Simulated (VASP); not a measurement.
Runs of VASP 6.6.1 on RaSe. The structure is that of space group P-6m2 (No. 187), or close to it. The cells are those of the table. 

```csv
task,cell,k mesh,cutoff (eV),gap on the mesh (eV),pressure (GPa)
single point,"a = 4.729, b = 4.729, c = 4.258 Å, angles 90.0, 90.0, 120.0°, 2 atoms",6 × 6 × 4,520,1.50,-2.4
relaxation of shape and atoms at fixed volume,"relaxed from a = 4.729, b = 4.729, c = 4.258 Å, angles 90.0, 90.0, 120.0°, 2 atoms",6 × 6 × 4,600,1.51,-2.5
single point,"a = 4.726, b = 4.726, c = 4.612 Å, angles 90.0, 90.0, 120.0°, 2 atoms",6 × 6 × 4,520,1.33,(a)
relaxation of shape and atoms at fixed volume,"relaxed from a = 4.574, b = 4.574, c = 4.171 Å, angles 90.0, 90.0, 120.0°, 2 atoms",6 × 6 × 6,600,1.61,0.0
single point,"a = 4.574, b = 4.574, c = 4.171 Å, angles 90.0, 90.0, 120.0°, 2 atoms",6 × 6 × 6,520,1.61,(b)
single point,"a = 4.576, b = 4.576, c = 4.172 Å, angles 90.0, 90.0, 120.0°, 2 atoms",6 × 6 × 6,520,1.61,0.0
```

Alike in all rows: level PBEsol; potentials or basis VASP PAW PBE potentials, release 64 (Ra_sv, Se); no spin polarisation; smearing gaussian 0.05 eV.

**Question.** Estimate the missing entries.

**Answer.** (a) -4.3; (b) 0.1.

Caveats: the PAW data sets were made with another functional, which shifts forces and pressure a little; spin-orbit coupling is left out, which moves the levels of the heavy elements; the cell stands under tension (at least some runs).

A k mesh can miss the band edges, and the runs leave out spin-orbit coupling on Ra, Se.

Wall-clock times with 2 atoms in the input: PBEsol single point (4 runs), 13 to 20 s each; PBEsol cell relaxation (2 runs), 19 to 22 s each. They ran on one MPI rank of Intel Xeon 6975P-C (Granite Rapids). Launch command: `mpirun -np 1 vasp_std > vasp.out`. The times give a sense of scale, and aren't a controlled comparison. The hosts were shared with other jobs, which can slow a run.
